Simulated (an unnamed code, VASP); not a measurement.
**Two plane-wave programs on ZnGeO2**

Contents of INCAR:

```
SYSTEM = ZnGeO2
PREC = Accurate
ENCUT = 600
EDIFF = 1E-6
ISMEAR = 0
SIGMA = 0.02
LREAL = .FALSE.
LASPH = .TRUE.
NELM = 100
ALGO = Normal
ISIF = 3
LWAVE = .FALSE.
LCHARG = .FALSE.
GGA = PE
IBRION = 2
NSW = 100
EDIFFG = -0.01
```

File KPOINTS:

```
regular mesh
0
G
  6 6 6
  0 0 0
```

File POSCAR:

```
ZnGeO2
1.0
    2.4240311218      1.3995150207      2.6177701973
   -2.4240311218      1.3995150207      2.6177701973
    0.0000000000     -2.7990300414      2.6177701973
Zn Ge O
1 1 2
Direct
    0.0000000000      0.0000000000      0.0000000000
    0.5000000000      0.5000000000      0.5000000000
    0.7678882321      0.7678882321      0.7678882321
    0.2321117679      0.2321117679      0.2321117679
```

Input for the unnamed code:

```yaml
crystal:
  lattice:
    - [2.4240311218, 1.3995150207, 2.6177701973]
    - [-2.4240311218, 1.3995150207, 2.6177701973]
    - [0.0, -2.7990300414, 2.6177701973]
  atoms:
    - { symbol: Zn, position: [0.0, 0.0, 0.0] }
    - { symbol: Ge, position: [0.5, 0.5, 0.5] }
    - { symbol: O, position: [0.7678882321, 0.7678882321, 0.7678882321] }
    - { symbol: O, position: [0.2321117679, 0.2321117679, 0.2321117679] }
basis:
  ecutwfc: 420
kpoints:
  mp_grid: { grid: [6, 6, 6] }
hamiltonian:
  xc: pbe
scf:
  occupations: { method: gaussian, width: 0.02 }
output:
  forces: true
  stress: true
  eigenvalues: true
relax:
  adjacent_minimum: "off"
  f_tol: 0.01
  max_steps: 80
  cell: { stress_tol: 0.05 }
```

Alike in both runs: task relaxation of cell and atoms; functional PBE; k mesh 6 × 6 × 6; occupations gaussian, width 0.02 eV; no spin polarisation.

|  | VASP | unnamed code |
| --- | --- | --- |
| version | VASP 6.6.1 | unnamed code |
| potentials or method | VASP PAW PBE potentials, release 64 (Zn, Ge_d, O) | scalar-relativistic, plane waves, PAW |
| plane-wave cutoff (eV) | 600 | 420 |
| valence electrons in the cell | 38 | 38 |

|  | VASP | unnamed code | unnamed code less VASP |
| --- | --- | --- | --- |
| gap on the k mesh at the Fermi level, each at its own relaxed structure (eV) | 1.55 | 1.56 | +0.012 |
| relaxed volume (Å³/atom) | 13.16 | 13.38 | +0.221 |
| relaxed length of the cell vector where the two differ most in proportion (Å) | 3.826 | 3.836 | +0.0103 |

How long it took:

- unnamed code: 16 s of wall time on 1 thread of an AMD EPYC (Zen 3), started by `dft run input.yaml --threads 1 --pin off --max-ram 2560MiB --backend cpu --events-out ev --progress --plain --runs-dir out`.

Each time is that of a single run on a host shared with other jobs, which can slow it. The unnamed code's time covers its whole relaxation, of 5 steps. The unnamed code was a development build. These times show the scale of the cost.
